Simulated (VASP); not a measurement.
# InSe2 (P4mm) in VASP: further runs, part 2 of 3

VASP 6.6.1.

### 3 Single point, PBEsol

Contents of INCAR:

```
SYSTEM = InSe2
PREC     = Accurate       ! precision mode
ENCUT    = 520            ! plane-wave cutoff, eV
EDIFF    = 1E-6           ! SCF threshold, eV
ISMEAR   = 0              ! smearing method
SIGMA    = 0.15           ! smearing width, eV
LREAL    = .FALSE.        ! projectors in reciprocal space
LASPH    = .TRUE.         ! aspherical terms in the spheres
NELM     = 60             ! most SCF steps
ALGO     = Normal         ! electronic algorithm
ISIF     = 2              ! what is computed and relaxed
LWAVE    = .FALSE.        ! write WAVECAR
LCHARG   = .TRUE.         ! write CHGCAR
GGA      = PS             ! functional
LELF     = .TRUE.         ! ELF
LVHAR    = .TRUE.       
NBANDS   = 34             ! bands
```

Contents of KPOINTS:

```
Automatic mesh
0
G
  12 12 6
  0 0 0
```

Contents of POSCAR:

```
InSe2
1.0
    3.8327851421      0.0000000000      0.0000000000
    0.0000000000      3.8327851421      0.0000000000
    0.0000000000      0.0000000000      9.3405132186
In Se
2 4
Direct
    0.0000000000      0.5000000000      0.6649671901
    0.5000000000      0.0000000000      0.2547374361
    0.0000000000      0.5000000000      0.3669879169
    0.5000000000      0.0000000000      0.6330120831
    0.0000000000      0.0000000000      0.0000000000
    0.5000000000      0.5000000000      0.0000000000
```

Potentials or basis: VASP PAW PBE potentials, release 64 (In_d, Se).

Command:

```sh
$ cat potpaw_PBE.64/In_d/POTCAR potpaw_PBE.64/Se/POTCAR > POTCAR
$ mpirun -np 1 vasp_std > vasp.out
```

OUTCAR:

```text
SYSTEM = InSe2
   PREC = Accurate
   ENCUT = 520
   EDIFF = 1E-6
   ISMEAR = 0
   LREAL = .FALSE.
   LASPH = .TRUE.
   NELM = 60
   ISIF = 2
   GGA = PS

 ion  position               nearest neighbor table
   1  0.000  0.500  0.665-   4 2.73   4 2.73   4 2.73   4 2.73   3 2.78
   2  0.500  0.000  0.255-   3 2.91   3 2.91   3 2.91   3 2.91   6 3.06   6 3.06   5 3.06   5 3.06

   3  0.000  0.500  0.367-   1 2.78   2 2.91   2 2.91   2 2.91   2 2.91
   4  0.500  0.000  0.633-   1 2.73   1 2.73   1 2.73   1 2.73
   5  0.000  0.000  0.000-   6 2.71   6 2.71   6 2.71   6 2.71   2 3.06   2 3.06
   6  0.500  0.500  0.000-   5 2.71   5 2.71   5 2.71   5 2.71   2 3.06   2 3.06

  LATTYP: Found a simple tetragonal cell.
 ALAT       =     3.8327851421
 C/A-ratio  =     2.4370041295

  Lattice vectors:

 A1 = (   3.8327851421,   0.0000000000,   0.0000000000)
 A2 = (   0.0000000000,   3.8327851421,   0.0000000000)
 A3 = (   0.0000000000,   0.0000000000,   9.3405132186)

Analysis of symmetry for initial positions (statically):
=====================================================================
 Subroutine PRICEL returns:
 Original cell was already a primitive cell.

 Routine SETGRP: Setting up the symmetry group for a
 simple tetragonal supercell.

 Subroutine GETGRP returns: Found  8 space group operations
 (whereof  4 operations were pure point group operations)
 out of a pool of 16 trial point group operations.

The static configuration has the point symmetry C_2v.
 The point group associated with its full space group is C_4v.

Analysis of symmetry for dynamics (positions and initial velocities):
=====================================================================
 Subroutine PRICEL returns:
 Original cell was already a primitive cell.

 Routine SETGRP: Setting up the symmetry group for a
 simple tetragonal supercell.

 Subroutine GETGRP returns: Found  8 space group operations
 (whereof  4 operations were pure point group operations)
 out of a pool of 16 trial point group operations.

The dynamic configuration has the point symmetry C_2v.
 The point group associated with its full space group is C_4v.

 Subroutine INISYM returns: Found  8 space group operations
 (whereof  4 operations are pure point group operations),
 and found     1 'primitive' translations

----------------------------------------------------------------------------------------

                                     Primitive cell

  volume of cell :     137.2144

  direct lattice vectors                    reciprocal lattice vectors
     3.832785142  0.000000000  0.000000000     0.260906877  0.000000000  0.000000000
     0.000000000  3.832785142  0.000000000     0.000000000  0.260906877  0.000000000
     0.000000000  0.000000000  9.340513219     0.000000000  0.000000000  0.107060498

  length of vectors
     3.832785142  3.832785142  9.340513219     0.260906877  0.260906877  0.107060498

  position of ions in fractional coordinates (direct lattice)
     0.000000000  0.500000000  0.664967190
     0.500000000  0.000000000  0.254737436
     0.000000000  0.500000000  0.366987917
     0.500000000  0.000000000  0.633012083
     0.000000000  0.000000000  0.000000000
[... 38 lines left out ...]
            Coordinates               Weight
  0.000000  0.000000  0.000000      1.000000
  0.083333  0.000000  0.000000      4.000000
  0.166667  0.000000  0.000000      4.000000
  0.250000  0.000000  0.000000      4.000000
  0.333333  0.000000  0.000000      4.000000
  0.416667  0.000000  0.000000      4.000000
[... 16 lines left out ...]
  0.333333  0.333333  0.000000      4.000000
  0.416667  0.333333  0.000000      8.000000
 [... further k-points ...]
   k-points           NKPTS =    112   k-points in BZ     NKDIM =    112   number of bands    NBANDS=     34
   number of dos      NEDOS =    301   number of ions     NIONS =      6
   total plane-waves  NPLWV =  63000
   dimension x,y,z NGX =    30 NGY =   30 NGZ =   70
   dimension x,y,z NGXF=    60 NGYF=   60 NGZF=  140
   ions per type =               2   4
   NGX,Y,Z   is equivalent  to a cutoff of  13.01, 13.01, 12.46 a.u.
   NGXF,Y,Z  is equivalent  to a cutoff of  26.02, 26.02, 24.92 a.u.
 SYSTEM =  InSe2
   PREC   = accura    normal or accurate (medium, high low for compatibility)
   ISTART =      0    job   : 0-new  1-cont  2-samecut
   ICHARG =      2    charge: 1-file 2-atom 10-const
   ISPIN  =      1    spin polarized calculation?
   LNONCOLLINEAR =      F non collinear calculations
   LSORBIT =      F    spin-orbit coupling
   LASPH  =      T    aspherical Exc in radial PAW
   ENCUT  =  520.0 eV  38.22 Ry    6.18 a.u.   7.13  7.13 17.37*2*pi/ulx,y,z
   NELM   =     60;   NELMIN=  2; NELMDL= -5     # of ELM steps
   EDIFF  = 0.1E-05   stopping-criterion for ELM
   LREAL  =      F    real-space projection
   EDIFFG = 0.1E-04   stopping-criterion for IOM
   NSW    =      0    number of steps for IOM
   IBRION =     -1    ionic relax: 0-MD 1-quasi-New 2-CG
   NFREE  =      0    steps in history (QN), initial steepest desc. (CG)
   ISIF   =      2    stress and relaxation
   ISYM   =      2    0-nonsym 1-usesym 2-fastsym
   POTIM  = 0.5000    time-step for ionic-motion
   TEBEG  =    0.0;   TEEND  =   0.0 temperature during run
   PSTRESS=    0.0 pullay stress
   NELECT =      50.0000    total number of electrons
   NUPDOWN=      -1.0000    fix difference up-down
   EMIN   =  10.00;   EMAX   =-10.00  energy-range for DOS
   EFERMI =   0.00;   METHOD = LEGACY
   ISMEAR =     0;   SIGMA  =   0.15  broadening in eV -4-tet -1-fermi 0-gaus
   EFERMI_NEDOS =   21; number of points for ismear=-14 and -15
   IALGO  =     38    algorithm
   IMIX   =      4    mixing-type and parameters
     AMIX     =   0.40;   BMIX     =  1.00
     AMIX_MAG =   1.60;   BMIX_MAG =  1.00
  volume/ion in A,a.u.               =      22.87       154.33
  Fermi-wavevector in a.u.,A,eV,Ry     =   1.169315  2.209685 18.603220  1.367298
  Thomas-Fermi vector in A             =   2.305790
   LORBIT       =      0    0 simple, 1 ext, 2 COOP (PROOUT), +10 PAW based schemes
   GGA     = PS    functional components
   LHFCALC =     F    Hartree Fock is set to
   AEXX    =    0.0000 exact exchange contribution
   IVDW    =     0    specifies the selected vdW correction
   LEPSILON=     F    determine dielectric tensor
   LRPA    =     F    only Hartree local field effects (RPA)
 non-spin polarized calculation
 Gauss-broadening in eV      SIGMA  =   0.15
  energy-cutoff  :      520.00
  volume of cell :      137.21
 maximum number of plane-waves:      3724
 NGX is ok and might be reduce to    30

 number of electron      49.9999989 magnetization

 Free energy of the ion-electron system (eV)
  ---------------------------------------------------
  ext. energy  EPLUGINS =         0.00000000
  ---------------------------------------------------
  free energy    TOTEN  =       -22.65789942 eV

  energy without entropy =      -22.63946096  energy(sigma->0) =      -22.64868019

 E-fermi :   5.5320     XC(G=0): -10.3140

 val. band max:        5.5116608702   @ k =   0.0833   0.0833   0.3333
 cond. band min:       5.5375929928   @ k =   0.0833   0.0833   0.1667
 fundamental gap:      0.0259321226
 Fermi energy:         5.5320238306

 k-point     1 :       0.0000    0.0000    0.0000
  band No.  band energies     occupation
      1     -10.0758      2.00000
      2      -9.2885      2.00000
      3      -8.9159      2.00000
      4      -8.8690      2.00000
      5      -8.8332      2.00000
      6      -8.8129      2.00000
[... 877 lines left out ...]
     33      12.0038      0.00000
     34      12.8687      0.00000

 [... further k-points ...]

------------------------ aborting loop because EDIFF is reached ----------------------------------------

  FORCE on cell =-STRESS in cart. coord.  units (eV):
  Direction    XX          YY          ZZ          XY          YZ          ZX
  --------------------------------------------------------------------------------------
  -------------------------------------------------------------------------------------
  Total        0.5652716      0.5652716      1.3675173      0.0000000      0.0000000      0.0000000
  in kB        6.6003670      6.6003670     15.9677501      0.0000000      0.0000000      0.0000000
  external PRESSURE =       9.7228280 kB  Pullay stress =       0.0000000 kB

 VOLUME and BASIS-vectors are now :
 -----------------------------------------------------------------------------
  energy-cutoff  :      520.00
  volume of cell :      137.21
      direct lattice vectors                 reciprocal lattice vectors
     3.832785142  0.000000000  0.000000000     0.260906877  0.000000000  0.000000000
     0.000000000  3.832785142  0.000000000     0.000000000  0.260906877  0.000000000
     0.000000000  0.000000000  9.340513219     0.000000000  0.000000000  0.107060498

 POSITION                                       TOTAL-FORCE (eV/Angst)
 -----------------------------------------------------------------------------------
      0.00000      1.91639      6.21113         0.000000      0.000000      0.105421
      1.91639      0.00000      2.37938         0.000000      0.000000      0.664957
      0.00000      1.91639      3.42786         0.000000      0.000000     -0.642036
      1.91639      0.00000      5.91266         0.000000      0.000000      0.166649
      0.00000      0.00000      0.00000         0.000000      0.000000     -0.147495
      1.91639      1.91639      0.00000         0.000000      0.000000     -0.147495
 -----------------------------------------------------------------------------------
    total drift:                                0.000000      0.000000      0.000648

  FREE ENERGIE OF THE ION-ELECTRON SYSTEM (eV)
  ---------------------------------------------------
  free  energy   TOTEN  =       -22.6578994236 eV

  energy  without entropy=      -22.6394609565  energy(sigma->0) =      -22.64868019
```

Wall time 13 min (1 thread of Intel Xeon 8259CL, shared host); peak memory 0.53 GiB.

What came out:

```
Free energy            : -22.6579 eV
Pressure               : 1.0 GPa
Largest force          : 0.665 eV/Å
Band gap on the k mesh : zero (bands 25 and 26 overlap by 2.00 eV)
```

Forces in eV/Å, atoms in the order of the input:
```
In   0.000  0.000  0.105
In   0.000  0.000  0.665
Se   0.000  0.000 -0.642
Se   0.000  0.000  0.167
Se   0.000  0.000 -0.147
Se   0.000  0.000 -0.147
```

Levels at points of the mesh, in eV from the Fermi level:
```tsv
k point	band 21	band 22	band 23	band 24	band 25	band 26	band 27	band 28	band 29	band 30
(0.00, 0.00, 0.00)	-2.59	-1.49	-1.38	-1.38	0.16	0.81	2.93	2.93	3.25	4.66
(0.50, 0.00, 0.00)	-2.17	-1.98	-1.35	-1.30	-0.95	-0.73	1.91	2.34	2.86	3.71
(0.50, 0.50, 0.00)	-4.09	-3.15	-1.55	-1.55	-0.94	-0.86	2.59	3.10	3.86	3.86
(0.00, 0.00, 0.50)	-2.64	-1.33	-1.33	-0.77	0.15	1.00	2.40	2.93	2.93	3.26
(0.50, 0.00, 0.50)	-1.89	-1.58	-0.99	-0.96	-0.79	-0.74	1.23	1.63	3.48	3.88
(0.50, 0.50, 0.50)	-3.78	-2.89	-1.87	-1.87	-1.51	-1.27	3.44	4.49	4.66	4.75
```

Caveat: the cell differs from its parent crystal (all In atoms moved +0.375 Å, as atom 1 towards its neighbour atom 3 (Se) at 3.158 Å); the PAW data sets were made with another functional, which shifts forces and pressure a little; spin-orbit coupling is left out, which moves the levels of the heavy elements.

(Continued in part 3 of 3.)

The gap in the log of VASP goes by the Fermi energy; the results here count the filled bands.